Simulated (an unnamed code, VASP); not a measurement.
**LaB6 in VASP and in the unnamed code**

```
CELL_PARAMETERS angstrom
4.15469 0.00000 0.00000
0.00000 4.15469 0.00000
0.00000 0.00000 4.15469
ATOMIC_POSITIONS crystal
La 0.00000 0.00000 0.00000
B 0.19983 0.50000 0.50000
B 0.50000 0.19983 0.50000
B 0.80017 0.50000 0.50000
B 0.50000 0.80017 0.50000
B 0.50000 0.50000 0.19983
B 0.50000 0.50000 0.80017
```

Alike in both runs: task relaxation of cell and atoms; functional PBEsol; k mesh 8 × 8 × 8; occupations gaussian, width 0.1 eV; no spin polarisation.

|  | VASP | unnamed code |
| --- | --- | --- |
| version | VASP 6.6.1 | unnamed code |
| potentials or method | VASP PAW PBE potentials, release 64 (La, B) | scalar-relativistic, plane waves, PAW |
| plane-wave cutoff (eV) | 600 | 420 |
| valence electrons in the cell | 29 | 29 |

```csv
,VASP,unnamed code,unnamed code less VASP
"gap on the k mesh at the Fermi level, each at its own relaxed structure (eV)",none,none,-
relaxed volume (Å³/atom),10.07,10.06,-0.004
relaxed length of the cell vector where the two differ most in proportion (Å),4.130,4.130,-0.0005
```

VASP's potentials were made for PBE, not for PBEsol. A gap of «none» marks a metal or a gap that the smearing closes.

Neither program's run includes spin-orbit coupling.

Time and hardware:

- unnamed code: 16 s of wall time on 2 threads of an Intel Xeon at 2.7 GHz, started by `dft run input.yaml --threads 2 --pin off --max-ram 5120MiB --backend cpu --events-out ev --progress --plain --runs-dir out`.

Each time is that of a single run on a host shared with other jobs, which can slow it. The unnamed code's time covers its whole relaxation, of 6 steps. The unnamed code was a development build.
